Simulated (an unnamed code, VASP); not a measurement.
One calculation of Fe, two programs

```xyz
5
Lattice="2.8314 0.0000 0.0000 0.0000 2.8314 0.0000 0.0000 0.0000 21.6627" Properties=species:S:1:pos:R:3 pbc="T T T"
Fe    0.0000    0.0000    7.9949
Fe    1.4157    1.4157    9.3808
Fe    0.0000    0.0000   10.8314
Fe    1.4157    1.4157   12.2819
Fe    0.0000    0.0000   13.6678
```

Alike in both runs: functional PBE; k mesh 14 × 14 × 1; occupations fermi-dirac, width 0.1 eV; collinear spin.

The unnamed code relaxed the structure, and its values are those at the end. VASP's run is a single point on that final structure, the one shown.

|  | VASP | unnamed code |
| --- | --- | --- |
| version | VASP 6.6.1 | unnamed code |
| potentials or method | VASP PAW PBE potentials, release 64 (Fe) | PAW with the unnamed code's default frozen-core files, scalar-relativistic |
| plane-wave cutoff (eV) | 520 | 420 |
| valence electrons in the cell | 40 | 80 |

```csv
,VASP,unnamed code,unnamed code less VASP
rms of the force components (eV/Å),0.011,0.002,-0.0096
net moment per atom (μB),2.62,2.61,-0.008
size of the moment on the site where the two differ most (μB),2.27,2.30,+0.026
```

Site moments also hang on the region over which each program counts them. VASP's potentials hold 40 valence electrons a cell and the unnamed code's 80, so a difference there can come from the potentials and not from the codes. The unnamed code's warnings: stress scf threshold loose.

Run times:

|  | unnamed code | VASP |
| --- | --- | --- |
| wall time | 132 s | not given |
| run on | 3 threads | 1 core |
| processor | Arm Neoverse V2 | Intel Xeon 6975P-C (Granite Rapids) |
| launch command | `dft run input.yaml --threads 3 --pin off --max-ram 9216MiB --backend cpu --events-out ev --progress --plain --runs-dir out` | `mpirun -np 1 vasp_std > vasp.out` |

Each run was timed once on a host shared with other jobs, which can slow it. The unnamed code's time covers its whole relaxation, of 4 steps. The unnamed code was a development build. These times show the scale of the cost.
